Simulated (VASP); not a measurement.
# InGaP2 (R3m) in VASP: single point with LDA

Aim: the single point of InGaP2 with LDA.

All numbers are computed with VASP 6.6.1; they aren't measurements. Logs are shortened: lines on timing, memory, paths and dates and some standing lists are left out, and cuts for length are marked.

## Step 1: The cell of the first run

Symmetry: R3m, No. 160, trigonal system. Conventional cell: a = 4.055 Å, b = 4.055 Å, c = 19.903 Å, α = 90.00°, β = 90.00°, γ = 120.00°. Within 3.3 Å of In (site symmetry 3m) lie 4 P at 2.52 to 2.58 Å. Ga (site symmetry 3m) has 4 P at 2.38 to 2.45 Å within 3.1 Å. P (site symmetry 3m) has 1 Ga at 2.38 Å and 3 In at 2.52 Å within 3.1 Å. P (site symmetry 3m) has 3 Ga at 2.45 Å and 1 In at 2.58 Å within 3.2 Å.

## Step 2: Single point, LDA

Contents of INCAR:

```
PREC = Accurate
ENCUT = 520
EDIFF = 1E-6
ISMEAR = 0
SIGMA = 0.03
LREAL = False
LASPH = True
NELM = 100
ALGO = Normal
ISIF = 2
LWAVE = False
LCHARG = False
NBANDS = 26
```

Contents of KPOINTS:

```
Automatic mesh
0
Gamma
  12 12 12
```

Contents of POSCAR:

```
InGaP2
1.0
    2.0273717651      1.1705036343      6.6343427726
   -2.0273717651      1.1705036343      6.6343427726
    0.0000000000     -2.3410072687      6.6343427726
In Ga P
1 1 2
Direct
    0.5002470000      0.5002470000      0.5002470000
    0.0002190000      0.0002190000      0.0002190000
    0.1195750000      0.1195750000      0.1195750000
    0.6299580000      0.6299580000      0.6299580000
```

Potentials or basis: VASP PAW LDA potentials, release 64 (In_d, Ga_d, P).

Run with:

```bash
$ cat potpaw_LDA.64/In_d/POTCAR potpaw_LDA.64/Ga_d/POTCAR potpaw_LDA.64/P/POTCAR > POTCAR
$ mpirun -np 1 vasp_std > vasp.out
```

OUTCAR:

```text
PREC = Accurate
   ENCUT = 520
   EDIFF = 1E-6
   ISMEAR = 0
   LREAL = False
   LASPH = True
   NELM = 100
   ISIF = 2

 ion  position               nearest neighbor table
   1  0.500  0.500  0.500-   3 2.52   3 2.52   3 2.52   4 2.58
   2  0.000  0.000  0.000-   3 2.38   4 2.45   4 2.45   4 2.45
   3  0.120  0.120  0.120-   2 2.38   1 2.52   1 2.52   1 2.52
   4  0.630  0.630  0.630-   2 2.45   2 2.45   2 2.45   1 2.58

  LATTYP: Found a trigonal (rhomboedric) cell.
 ALAT       =     7.0352554365
 COS(alpha) =     0.8339124639

  Lattice vectors:

 A1 = (   2.0273717651,   1.1705036343,   6.6343427726)
 A2 = (  -2.0273717651,   1.1705036343,   6.6343427726)
 A3 = (   0.0000000000,  -2.3410072687,   6.6343427726)

Analysis of symmetry for initial positions (statically):
=====================================================================
 Subroutine PRICEL returns:
 Original cell was already a primitive cell.

 Routine SETGRP: Setting up the symmetry group for a
 trigonal (rhombohedral) supercell.

 Subroutine GETGRP returns: Found  6 space group operations
 (whereof  6 operations were pure point group operations)
 out of a pool of 12 trial point group operations.

The static configuration has the point symmetry C_3v.

Analysis of symmetry for dynamics (positions and initial velocities):
=====================================================================
 Subroutine PRICEL returns:
 Original cell was already a primitive cell.

 Routine SETGRP: Setting up the symmetry group for a
 trigonal (rhombohedral) supercell.

 Subroutine GETGRP returns: Found  6 space group operations
 (whereof  6 operations were pure point group operations)
 out of a pool of 12 trial point group operations.

The dynamic configuration has the point symmetry C_3v.

 Subroutine INISYM returns: Found  6 space group operations
 (whereof  6 operations are pure point group operations),
 and found     1 'primitive' translations

----------------------------------------------------------------------------------------

                                     Primitive cell

  volume of cell :      94.4616

  direct lattice vectors                    reciprocal lattice vectors
     2.027371765  1.170503634  6.634342773     0.246624723  0.142388850  0.050243610
    -2.027371765  1.170503634  6.634342773    -0.246624723  0.142388850  0.050243610
     0.000000000 -2.341007269  6.634342773     0.000000000 -0.284777700  0.050243610

  length of vectors
     7.035255436  7.035255436  7.035255436     0.289176000  0.289176000  0.289176000

  position of ions in fractional coordinates (direct lattice)
     0.500247000  0.500247000  0.500247000
     0.000219000  0.000219000  0.000219000
     0.119575000  0.119575000  0.119575000
     0.629958000  0.629958000  0.629958000

  ion indices of the primitive-cell ions
   primitive index   ion index
                 1           1
                 2           2
                 3           3
                 4           4

----------------------------------------------------------------------------------------

 KPOINTS: Automatic mesh

Automatic generation of k-mesh.
 Grid dimensions read from file:
 generate k-points for:   12   12   12

 Generating k-lattice:

  Cartesian coordinates                     Fractional coordinates (reciprocal lattice)
     0.020552060  0.011865738  0.004186968     0.083333333 -0.000000000 -0.000000000
    -0.020552060  0.011865738  0.004186968    -0.000000000  0.083333333 -0.000000000
     0.000000000 -0.023731475  0.004186968     0.000000000  0.000000000  0.083333333

  Length of vectors
     0.024098000  0.024098000  0.024098000

  Shift w.r.t. Gamma in fractional coordinates (k-lattice)
     0.000000000  0.000000000  0.000000000

 Subroutine IBZKPT returns following result:
 ===========================================

 Found    189 irreducible k-points:

 Following reciprocal coordinates:
            Coordinates               Weight
  0.000000  0.000000  0.000000      1.000000
  0.083333  0.000000  0.000000      6.000000
  0.166667  0.000000 -0.000000      6.000000
  0.250000  0.000000  0.000000      6.000000
  0.333333  0.000000  0.000000      6.000000
  0.416667  0.000000  0.000000      6.000000
[... 16 lines left out ...]
  0.500000  0.166667  0.000000     12.000000
 -0.416667  0.166667 -0.000000     12.000000
 [... further k-points ...]
   k-points           NKPTS =    189   k-points in BZ     NKDIM =    189   number of bands    NBANDS=     26
   number of dos      NEDOS =    301   number of ions     NIONS =      4
   total plane-waves  NPLWV = 157464
   dimension x,y,z NGX =    54 NGY =   54 NGZ =   54
   dimension x,y,z NGXF=   108 NGYF=  108 NGZF=  108
   ions per type =               1   1   2
   NGX,Y,Z   is equivalent  to a cutoff of  12.76, 12.76, 12.76 a.u.
   NGXF,Y,Z  is equivalent  to a cutoff of  25.52, 25.52, 25.52 a.u.
 SYSTEM =  unknown system
   PREC   = accura    normal or accurate (medium, high low for compatibility)
   ISTART =      0    job   : 0-new  1-cont  2-samecut
   ICHARG =      2    charge: 1-file 2-atom 10-const
   ISPIN  =      1    spin polarized calculation?
   LNONCOLLINEAR =      F non collinear calculations
   LSORBIT =      F    spin-orbit coupling
   LASPH  =      T    aspherical Exc in radial PAW
   ENCUT  =  520.0 eV  38.22 Ry    6.18 a.u.  13.08 13.08 13.08*2*pi/ulx,y,z
   NELM   =    100;   NELMIN=  2; NELMDL= -5     # of ELM steps
   EDIFF  = 0.1E-05   stopping-criterion for ELM
   LREAL  =      F    real-space projection
   EDIFFG = 0.1E-04   stopping-criterion for IOM
   NSW    =      0    number of steps for IOM
   IBRION =     -1    ionic relax: 0-MD 1-quasi-New 2-CG
   NFREE  =      0    steps in history (QN), initial steepest desc. (CG)
   ISIF   =      2    stress and relaxation
   ISYM   =      2    0-nonsym 1-usesym 2-fastsym
   POTIM  = 0.5000    time-step for ionic-motion
   TEBEG  =    0.0;   TEEND  =   0.0 temperature during run
   PSTRESS=    0.0 pullay stress
   NELECT =      36.0000    total number of electrons
   NUPDOWN=      -1.0000    fix difference up-down
   EMIN   =  10.00;   EMAX   =-10.00  energy-range for DOS
   EFERMI =   0.00;   METHOD = LEGACY
   ISMEAR =     0;   SIGMA  =   0.03  broadening in eV -4-tet -1-fermi 0-gaus
   EFERMI_NEDOS =   21; number of points for ismear=-14 and -15
   IALGO  =     38    algorithm
   IMIX   =      4    mixing-type and parameters
     AMIX     =   0.40;   BMIX     =  1.00
     AMIX_MAG =   1.60;   BMIX_MAG =  1.00
  volume/ion in A,a.u.               =      23.62       159.36
  Fermi-wavevector in a.u.,A,eV,Ry     =   1.186927  2.242966 19.167819  1.408795
  Thomas-Fermi vector in A             =   2.323089
   LORBIT       =      0    0 simple, 1 ext, 2 COOP (PROOUT), +10 PAW based schemes
   GGA     = CA    functional components
   LHFCALC =     F    Hartree Fock is set to
   AEXX    =    0.0000 exact exchange contribution
   IVDW    =     0    specifies the selected vdW correction
   LEPSILON=     F    determine dielectric tensor
   LRPA    =     F    only Hartree local field effects (RPA)
 non-spin polarized calculation
 Gauss-broadening in eV      SIGMA  =   0.03
  energy-cutoff  :      520.00
  volume of cell :       94.46
 maximum number of plane-waves:      2574
 NGX is ok and might be reduce to    54
   NGX = 27   NGY = 27   NGZ = 27

 number of electron      35.9999996 magnetization

 Free energy of the ion-electron system (eV)
  ---------------------------------------------------
  ext. energy  EPLUGINS =         0.00000000
  ---------------------------------------------------
  free energy    TOTEN  =       -19.89684349 eV

  energy without entropy =      -19.89684349  energy(sigma->0) =      -19.89684349

 E-fermi :   4.6067     XC(G=0):  -9.6959

 val. band max:        4.4650959876   @ k =   0.0000   0.0000   0.0000
 cond. band min:       4.8468354022   @ k =   0.0000   0.0000   0.0000
 fundamental gap:      0.3817394145
 Fermi energy:         4.6066739560

 k-point     1 :       0.0000    0.0000    0.0000
  band No.  band energies     occupation
      1     -10.3779      2.00000
      2     -10.3236      2.00000
      3     -10.3236      2.00000
      4     -10.2656      2.00000
      5     -10.2656      2.00000
      6      -9.7348      2.00000
[... 18 lines left out ...]
     25       9.1654      0.00000
     26      11.7589      0.00000

 k-point     2 :       0.0833    0.0000    0.0000
  band No.  band energies     occupation
      1     -10.3771      2.00000
      2     -10.3255      2.00000
      3     -10.3219      2.00000
      4     -10.2664      2.00000
      5     -10.2654      2.00000
      6      -9.7372      2.00000
[... 18 lines left out ...]
     25       9.3761      0.00000
     26      11.8869      0.00000

 k-point     3 :       0.1667    0.0000   -0.0000
  band No.  band energies     occupation
      1     -10.3754      2.00000
      2     -10.3305      2.00000
      3     -10.3175      2.00000
      4     -10.2684      2.00000
      5     -10.2648      2.00000
      6      -9.7497      2.00000
[... 18 lines left out ...]
     25       9.9356      0.00000
     26      11.6891      0.00000

 k-point     4 :       0.2500    0.0000    0.0000
  band No.  band energies     occupation
      1     -10.3745      2.00000
      2     -10.3360      2.00000
      3     -10.3117      2.00000
      4     -10.2710      2.00000
      5     -10.2635      2.00000
      6      -9.7734      2.00000
[... 18 lines left out ...]
     25      10.6708      0.00000
     26      11.2715      0.00000
[... 496 lines left out ...]
      1     -10.3733      2.00000
      2     -10.3424      2.00000
      3     -10.3065      2.00000
      4     -10.2728      2.00000
      5     -10.2631      2.00000
      6      -9.7969      2.00000
[... 18 lines left out ...]
     25      10.7505      0.00000
     26      11.9280      0.00000

 k-point    23 :       0.5000    0.1667    0.0000
  band No.  band energies     occupation
      1     -10.3739      2.00000
      2     -10.3440      2.00000
      3     -10.3045      2.00000
      4     -10.2736      2.00000
      5     -10.2624      2.00000
      6      -9.8095      2.00000
[... 18 lines left out ...]
     25      11.4669      0.00000
     26      12.1618      0.00000

 k-point    24 :      -0.4167    0.1667   -0.0000
  band No.  band energies     occupation
      1     -10.3742      2.00000
      2     -10.3443      2.00000
      3     -10.3039      2.00000
      4     -10.2738      2.00000
      5     -10.2622      2.00000
      6      -9.8140      2.00000
[... 18 lines left out ...]
     25      11.5801      0.00000
     26      12.4185      0.00000

 [... further k-points ...]
[... 5 lines left out ...]
  --------------------------------------------------------------------------------------
  -------------------------------------------------------------------------------------
  Total       -2.5671305     -2.5671305     -2.5887977      0.0000000      0.0000000      0.0000000
  in kB      -43.5414824    -43.5414824    -43.9089835      0.0000000      0.0000000      0.0000000
  external PRESSURE =     -43.6639828 kB  Pullay stress =       0.0000000 kB

 VOLUME and BASIS-vectors are now :
 -----------------------------------------------------------------------------
  energy-cutoff  :      520.00
  volume of cell :       94.46
      direct lattice vectors                 reciprocal lattice vectors
     2.027371765  1.170503634  6.634342773     0.246624723  0.142388850  0.050243610
    -2.027371765  1.170503634  6.634342773    -0.246624723  0.142388850  0.050243610
     0.000000000 -2.341007269  6.634342773     0.000000000 -0.284777700  0.050243610

 POSITION                                       TOTAL-FORCE (eV/Angst)
 -----------------------------------------------------------------------------------
      0.00000     -0.00000      9.95643         0.000000     -0.000000      0.007263
      0.00000     -0.00000      0.00436         0.000000     -0.000000      0.043656
      0.00000     -0.00000      2.37990         0.000000     -0.000000      0.022386
      0.00000     -0.00000     12.53807         0.000000      0.000000     -0.073305
 -----------------------------------------------------------------------------------
    total drift:                               -0.000000      0.000000      0.000385

  FREE ENERGIE OF THE ION-ELECTRON SYSTEM (eV)
  ---------------------------------------------------
  free  energy   TOTEN  =       -19.8968434864 eV

  energy  without entropy=      -19.8968434864  energy(sigma->0) =      -19.89684349
```

Run time: 22 min. Hardware: 1 thread of Intel Xeon Platinum 8124M at 3.00GHz (Skylake/Cascade Lake), shared host; peak memory 0.65 GiB.

What came out:

| Property | Result |
| --- | --- |
| Free energy | -19.8968 eV |
| Pressure | -4.4 GPa |
| Largest force | 0.073 eV/Å |
| Band gap on the k mesh | 0.38 eV, direct |

Forces on the atoms (eV/Å):
```
In   0.000  0.000  0.007
Ga   0.000  0.000  0.044
P    0.000  0.000  0.022
P    0.000  0.000 -0.073
```

Levels at points of the mesh, in eV from the valence-band top:
| k point | band 14 | band 15 | band 16 | band 17 | band 18 | band 19 | band 20 | band 21 | band 22 | band 23 |
| --- | --- | --- | --- | --- | --- | --- | --- | --- | --- | --- |
| (0.00, 0.00, 0.00) | -1.17 | -1.17 | -0.19 | 0.00 | 0.00 | 0.38 | 1.43 | 3.71 | 3.71 | 3.78 |
| (0.50, 0.00, 0.00) | -5.40 | -3.04 | -2.91 | -2.13 | -1.62 | 1.86 | 2.72 | 4.21 | 4.44 | 5.64 |
| (0.50, 0.50, 0.00) | -5.89 | -2.52 | -2.49 | -1.10 | -1.01 | 1.08 | 1.57 | 1.87 | 4.55 | 4.63 |
| (0.50, 0.50, 0.50) | -3.59 | -0.96 | -0.96 | -0.38 | -0.38 | 0.99 | 2.16 | 4.19 | 4.19 | 4.64 |

Caveat: spin-orbit coupling is left out, which moves the levels of the heavy elements. A k mesh can miss the band edges.
